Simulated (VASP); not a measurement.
# Ba3Ti3HClO9 in VASP: a series of runs

Ba3Ti3HClO9 is run at these levels: PBE+D3(BJ); tasks: single point.

Program: VASP 6.6.1. These are calculated values, not measurements. Logs are shortened: lines on timing, memory, paths and dates and some standing lists are left out, and cuts for length are marked.

## 1. The cell of the first run

The cell holds a slab with vacuum, 17 atoms: a = 5.655 Å, b = 5.655 Å, c = 19.693 Å, α = 90.00°, β = 90.00°, γ = 120.00°.

## 2. Single point, PBE+D3(BJ)

File INCAR:

```
PREC = Accurate
ENCUT = 520
EDIFF = 1E-6
ISMEAR = -1
SIGMA = 0.05
LREAL = Auto
LASPH = True
NELM = 60
ALGO = Normal
ISIF = 2
LWAVE = False
LCHARG = False
GGA = PE
IVDW = 12
NBANDS = 78
```

File KPOINTS:

```
regular mesh
0
Gamma
  2 2 1
```

File POSCAR:

```
Ba3Ti3HClO9
1.0
    5.6545360000      0.0000000000      0.0000000000
   -2.8272680000      4.8969720000      0.0000000000
    0.0000000000      0.0000000000     19.6926520000
Ba Ti O Cl H
3 3 9 1 1
Direct
    0.0000000000      0.0000000000      0.0507803621
    0.6666902961      0.3333692739      0.1545449541
    0.3335957089      0.6665547608      0.2851774357
    0.3333284323      0.6666568647      0.1044450488
   -0.0004545325     -0.0004492572      0.2371341351
    0.6697943463      0.3361465003      0.3339265834
    0.4967661649      0.9935323298      0.0550306784
    0.0064663514      0.5032293425      0.0550306784
    0.4967629911      0.5032293425      0.0550306784
    0.1572706562      0.3145413125      0.1884865482
    0.6860480365      0.8433170539      0.1882377244
    0.1572396559      0.8430107421      0.1884306898
    0.8269414325      0.6660033997      0.3108062845
    0.3354357055      0.1666744266      0.3154729998
    0.8307843670      0.1655308627      0.3140257595
    0.0701881087      0.6437243260      0.3977778107
   -0.0177010521      0.4840746486      0.4520163155
```

Potentials or basis: VASP PAW PBE potentials, release 64 (Ba_sv, Ti_sv, O, Cl, H).

Run with:

```bash
cat potpaw_PBE.64/Ba_sv/POTCAR potpaw_PBE.64/Ti_sv/POTCAR potpaw_PBE.64/O/POTCAR potpaw_PBE.64/Cl/POTCAR potpaw_PBE.64/H/POTCAR > POTCAR
mpirun -np 1 vasp_std > vasp.out
```

OUTCAR:

```text
PREC = Accurate
   ENCUT = 520
   EDIFF = 1E-6
   ISMEAR = -1
   LREAL = Auto
   LASPH = True
   NELM = 60
   ISIF = 2
   GGA = PE
   IVDW = 12
 IVDW          = 12

 ion  position               nearest neighbor table
   1  0.000  0.000  0.051-   8 2.83   9 2.83   7 2.83   7 2.83   8 2.83   9 2.83  11 3.11  12 3.12
                            10 3.12   4 3.43   4 3.43   4 3.43   5 3.67   2 3.85   2 3.85   2 3.85
   2  0.667  0.333  0.155-   8 2.57   9 2.57   7 2.57  11 2.90  12 2.91  10 2.91  10 2.91  12 2.91
                            11 2.91   4 3.41   4 3.41   4 3.41   6 3.53   5 3.65   5 3.65   5 3.65
   3  0.334  0.667  0.285-  10 2.57  12 2.57  11 2.57  16 2.64  13 2.84  15 2.87  14 2.89  14 2.89
                            15 2.89  13 2.91   6 3.39   5 3.40   5 3.40   5 3.40   6 3.40   6 3.42
   4  0.333  0.667  0.104-   8 1.87   9 1.87   7 1.87  11 2.39  10 2.39  12 2.39   2 3.41   2 3.41
                             2 3.41   1 3.43   1 3.43   1 3.43   3 3.56
   5  1.000  1.000  0.237-  11 1.81  12 1.81  10 1.82  13 2.18  15 2.23  14 2.26   3 3.40   3 3.40
                             3 3.40   2 3.65   2 3.65   2 3.65   1 3.67
   6  0.670  0.336  0.334-  15 1.67  14 1.68  13 1.68  16 2.41   3 3.39   3 3.40   3 3.42   2 3.53

   7  0.497  0.994  0.055-   4 1.87   2 2.57   1 2.83   1 2.83
   8  0.006  0.503  0.055-   4 1.87   2 2.57   1 2.83   1 2.83
   9  0.497  0.503  0.055-   4 1.87   2 2.57   1 2.83   1 2.83
  10  0.157  0.315  0.188-   5 1.82   4 2.39   3 2.57   2 2.91   2 2.91   1 3.12
  11  0.686  0.843  0.188-   5 1.81   4 2.39   3 2.57   2 2.90   2 2.91   1 3.11
  12  0.157  0.843  0.188-   5 1.81   4 2.39   3 2.57   2 2.91   2 2.91   1 3.12
  13  0.827  0.666  0.311-   6 1.68   5 2.18  16 2.24   3 2.84   3 2.91
  14  0.335  0.167  0.315-   6 1.68   5 2.26   3 2.89   3 2.89
  15  0.831  0.166  0.314-   6 1.67   5 2.23   3 2.87   3 2.89
  16  0.070  0.644  0.398-  17 1.32  13 2.24   6 2.41   3 2.64
  17  0.982  0.484  0.452-  16 1.32

  LATTYP: Found a hexagonal cell.
 ALAT       =     5.6545360000
 C/A-ratio  =     3.4826291671

  Lattice vectors:

 A1 = (   5.6545360000,   0.0000000000,   0.0000000000)
 A2 = (  -2.8272680000,   4.8969720000,   0.0000000000)
 A3 = (   0.0000000000,   0.0000000000,  19.6926520000)

Analysis of symmetry for initial positions (statically):
=====================================================================
 Subroutine PRICEL returns:
 Original cell was already a primitive cell.

 Routine SETGRP: Setting up the symmetry group for a
 hexagonal supercell.

 Subroutine GETGRP returns: Found  1 space group operations
 (whereof  1 operations were pure point group operations)
 out of a pool of 24 trial point group operations.

The static configuration has the point symmetry C_1 .

Analysis of symmetry for dynamics (positions and initial velocities):
=====================================================================
 Subroutine PRICEL returns:
 Original cell was already a primitive cell.

 Routine SETGRP: Setting up the symmetry group for a
 hexagonal supercell.

 Subroutine GETGRP returns: Found  1 space group operations
 (whereof  1 operations were pure point group operations)
 out of a pool of 24 trial point group operations.

The dynamic configuration has the point symmetry C_1 .

 Subroutine INISYM returns: Found  1 space group operations
 (whereof  1 operations are pure point group operations),
 and found     1 'primitive' translations

----------------------------------------------------------------------------------------

                                     Primitive cell

  volume of cell :     545.2916

  direct lattice vectors                    reciprocal lattice vectors
     5.654536000  0.000000000  0.000000000     0.176849170  0.102103912  0.000000000
    -2.827268000  4.896972000  0.000000000     0.000000000  0.204207825  0.000000000
     0.000000000  0.000000000 19.692652000     0.000000000  0.000000000  0.050780362

  length of vectors
     5.654536000  5.654536154 19.692652000     0.204207830  0.204207825  0.050780362

  position of ions in fractional coordinates (direct lattice)
     0.000000000  0.000000000  0.050780362
     0.666690296  0.333369274  0.154544954
     0.333595709  0.666554761  0.285177436
     0.333328432  0.666656865  0.104445049
     0.999545467  0.999550743  0.237134135
     0.669794346  0.336146500  0.333926583
[... 9 lines left out ...]
     0.070188109  0.643724326  0.397777811
     0.982298948  0.484074649  0.452016316

  ion indices of the primitive-cell ions
   primitive index   ion index
                 1           1
                 2           2
                 3           3
                 4           4
                 5           5
                 6           6
[... 9 lines left out ...]
                16          16
                17          17

----------------------------------------------------------------------------------------

 KPOINTS: regular mesh

Automatic generation of k-mesh.
 Grid dimensions read from file:
 generate k-points for:    2    2    1

 Generating k-lattice:

  Cartesian coordinates                     Fractional coordinates (reciprocal lattice)
     0.088424585  0.051051956  0.000000000     0.500000000  0.000000000  0.000000000
     0.000000000  0.102103912  0.000000000     0.000000000  0.500000000  0.000000000
     0.000000000  0.000000000  0.050780362     0.000000000  0.000000000  1.000000000

  Length of vectors
     0.102103915  0.102103912  0.050780362

  Shift w.r.t. Gamma in fractional coordinates (k-lattice)
     0.000000000  0.000000000  0.000000000

 Subroutine IBZKPT returns following result:
 ===========================================

 Found      4 irreducible k-points:

 Following reciprocal coordinates:
            Coordinates               Weight
  0.000000  0.000000  0.000000      1.000000
  0.500000  0.000000  0.000000      1.000000
  0.000000  0.500000  0.000000      1.000000
  0.500000  0.500000  0.000000      1.000000
   k-points           NKPTS =      4   k-points in BZ     NKDIM =      4   number of bands    NBANDS=     78
   number of dos      NEDOS =    301   number of ions     NIONS =     17
   total plane-waves  NPLWV = 264600
   dimension x,y,z NGX =    42 NGY =   42 NGZ =  150
   dimension x,y,z NGXF=    84 NGYF=   84 NGZF=  300
   ions per type =               3   3   9   1   1
   NGX,Y,Z   is equivalent  to a cutoff of  12.35, 12.35, 12.66 a.u.
   NGXF,Y,Z  is equivalent  to a cutoff of  24.70, 24.70, 25.33 a.u.
 SYSTEM =  unknown system
   PREC   = accura    normal or accurate (medium, high low for compatibility)
   ISTART =      0    job   : 0-new  1-cont  2-samecut
   ICHARG =      2    charge: 1-file 2-atom 10-const
   ISPIN  =      1    spin polarized calculation?
   LNONCOLLINEAR =      F non collinear calculations
   LSORBIT =      F    spin-orbit coupling
   LASPH  =      T    aspherical Exc in radial PAW
   ENCUT  =  520.0 eV  38.22 Ry    6.18 a.u.  10.51 10.51 36.62*2*pi/ulx,y,z
   NELM   =     60;   NELMIN=  2; NELMDL= -5     # of ELM steps
   EDIFF  = 0.1E-05   stopping-criterion for ELM
   LREAL  =      T    real-space projection
   EDIFFG = 0.1E-04   stopping-criterion for IOM
   NSW    =      0    number of steps for IOM
   IBRION =     -1    ionic relax: 0-MD 1-quasi-New 2-CG
   NFREE  =      0    steps in history (QN), initial steepest desc. (CG)
   ISIF   =      2    stress and relaxation
   ISYM   =      2    0-nonsym 1-usesym 2-fastsym
   POTIM  = 0.5000    time-step for ionic-motion
   TEBEG  =    0.0;   TEEND  =   0.0 temperature during run
   PSTRESS=    0.0 pullay stress
   NELECT =     128.0000    total number of electrons
   NUPDOWN=      -1.0000    fix difference up-down
   EMIN   =  10.00;   EMAX   =-10.00  energy-range for DOS
   EFERMI =   0.00;   METHOD = LEGACY
   ISMEAR =    -1;   SIGMA  =   0.05  broadening in eV -4-tet -1-fermi 0-gaus
   EFERMI_NEDOS =   21; number of points for ismear=-14 and -15
   IALGO  =     38    algorithm
   IMIX   =      4    mixing-type and parameters
     AMIX     =   0.40;   BMIX     =  1.00
     AMIX_MAG =   1.60;   BMIX_MAG =  1.00
  volume/ion in A,a.u.               =      32.08       216.46
  Fermi-wavevector in a.u.,A,eV,Ry     =   1.009877  1.908391 13.875927  1.019852
  Thomas-Fermi vector in A             =   2.142832
   LORBIT       =      0    0 simple, 1 ext, 2 COOP (PROOUT), +10 PAW based schemes
   GGA     = PE    functional components
   LHFCALC =     F    Hartree Fock is set to
   AEXX    =    0.0000 exact exchange contribution
   IVDW    =    12    specifies the selected vdW correction
   LEPSILON=     F    determine dielectric tensor
   LRPA    =     F    only Hartree local field effects (RPA)
 non-spin polarized calculation
  energy-cutoff  :      520.00
  volume of cell :      545.29
 maximum number of plane-waves:     14689
   NGX = 21   NGY = 21   NGZ = 73

 number of electron     127.9999987 magnetization

 Free energy of the ion-electron system (eV)
  ---------------------------------------------------
  ext. energy  EPLUGINS =         0.00000000
  ---------------------------------------------------
  free energy    TOTEN  =      -117.67100475 eV

  energy without entropy =     -117.63875970  energy(sigma->0) =     -117.65488222

 E-fermi :  -0.1013     XC(G=0):  -5.2244

 val. band max:       -0.1627330910   @ k =   0.0000   0.0000   0.0000
 cond. band min:      -0.0484923565   @ k =   0.0000   0.0000   0.0000
 fundamental gap:      0.1142407344
 Fermi energy:        -0.1013189803

 k-point     1 :       0.0000    0.0000    0.0000
  band No.  band energies     occupation
      1     -57.4870      2.00000
      2     -57.3739      2.00000
      3     -56.0351      2.00000
      4     -34.2399      2.00000
      5     -34.1981      2.00000
      6     -33.9158      2.00000
[... 68 lines left out ...]
     75       3.4694      0.00000
     76       3.5411      0.00000

 k-point     2 :       0.5000    0.0000    0.0000
  band No.  band energies     occupation
      1     -57.4870      2.00000
      2     -57.3739      2.00000
      3     -56.0351      2.00000
      4     -34.2411      2.00000
      5     -34.1995      2.00000
      6     -33.9161      2.00000
[... 68 lines left out ...]
     75       3.5577      0.00000
     76       3.6429      0.00000

 k-point     3 :       0.0000    0.5000    0.0000
  band No.  band energies     occupation
      1     -57.4870      2.00000
      2     -57.3740      2.00000
      3     -56.0351      2.00000
      4     -34.2419      2.00000
      5     -34.1987      2.00000
      6     -33.9162      2.00000
[... 68 lines left out ...]
     75       3.5618      0.00000
     76       3.6396      0.00000

 k-point     4 :       0.5000    0.5000    0.0000
  band No.  band energies     occupation
      1     -57.4870      2.00000
      2     -57.3740      2.00000
      3     -56.0351      2.00000
      4     -34.2405      2.00000
      5     -34.1996      2.00000
      6     -33.9162      2.00000
[... 68 lines left out ...]
     75       3.5126      0.00000
     76       3.6017      0.00000
 [bands above 76 left out]

------------------------ aborting loop because EDIFF is reached ----------------------------------------

 Edisp (eV)   -2.87518

 E8    (eV) :    -1.3181

  FORCE on cell =-STRESS in cart. coord.  units (eV):
  Direction    XX          YY          ZZ          XY          YZ          ZX
  --------------------------------------------------------------------------------------
  -------------------------------------------------------------------------------------
  Total      20.36092    16.17223     8.81256     0.28681     0.21640    -0.02206
  in kB      59.82452    47.51728    25.89309     0.84271     0.63582    -0.06483
  external pressure =       44.41 kB  Pullay stress =        0.00 kB

 VOLUME and BASIS-vectors are now :
 -----------------------------------------------------------------------------
  energy-cutoff  :      520.00
  volume of cell :      545.29
      direct lattice vectors                 reciprocal lattice vectors
     5.654536000  0.000000000  0.000000000     0.176849170  0.102103912  0.000000000
    -2.827268000  4.896972000  0.000000000     0.000000000  0.204207825  0.000000000
     0.000000000  0.000000000 19.692652000     0.000000000  0.000000000  0.050780362

 POSITION                                       TOTAL-FORCE (eV/Angst)
 -----------------------------------------------------------------------------------
      0.00000      0.00000      1.00000        -0.005484     -0.002442     -0.996489
      2.82730      1.63250      3.04340        -0.002886      0.010403     -0.200741
      0.00180      3.26410      5.61590         1.627551      0.083418     -2.246941
     -0.00000      3.26460      2.05680         0.020336      0.012564     -3.947050
      2.82597      4.89477      4.66980        -0.096957      0.026307     -1.254803
      2.83700      1.64610      6.57590        -0.401968     -0.183801      2.994725
[... 9 lines left out ...]
     -1.42310      3.15230      7.83330        -0.554992     -0.112282      6.100748
      4.18584      2.37050      8.90140         0.760533      0.421653      0.138231
 -----------------------------------------------------------------------------------
    total drift:                                0.003669      0.002467      0.023795

  FREE ENERGIE OF THE ION-ELECTRON SYSTEM (eV)
  ---------------------------------------------------
  free  energy   TOTEN  =      -120.5461852225 eV

  energy  without entropy=     -120.5139401666  energy(sigma->0) =     -120.53006269
```

It took 10 min on 1 thread of Intel Xeon Platinum 8259CL at 2.50GHz (Skylake/Cascade Lake), shared host; peak memory 0.64 GiB.

What came out:

- Free energy: -120.5462 eV
- Largest force: 6.127 eV/Å
- Band gap on the k mesh: 0.11 eV
- Dispersion energy per atom: -0.169 eV

Forces on the atoms (eV/Å):
```
Ba  -0.005 -0.002 -0.996
Ba  -0.003  0.010 -0.201
Ba   1.628  0.083 -2.247
Ti   0.020  0.013 -3.947
Ti  -0.097  0.026 -1.255
Ti  -0.402 -0.184  2.995
O   -0.003 -1.551  1.852
O    1.324  0.765  1.857
O   -1.335  0.770  1.855
O    0.005  0.886 -0.036
O   -0.687 -0.336 -0.161
O    0.790 -0.416 -0.032
O   -1.293  3.453 -3.505
O   -2.982 -1.861 -0.874
O    2.835 -1.965 -1.544
Cl  -0.555 -0.112  6.101
H    0.761  0.422  0.138
```

Caveat: the k points lie up to 0.64 Å⁻¹ apart; spin-orbit coupling is left out, which moves the levels of the heavy elements.

(Continued in part 2 of 2.)
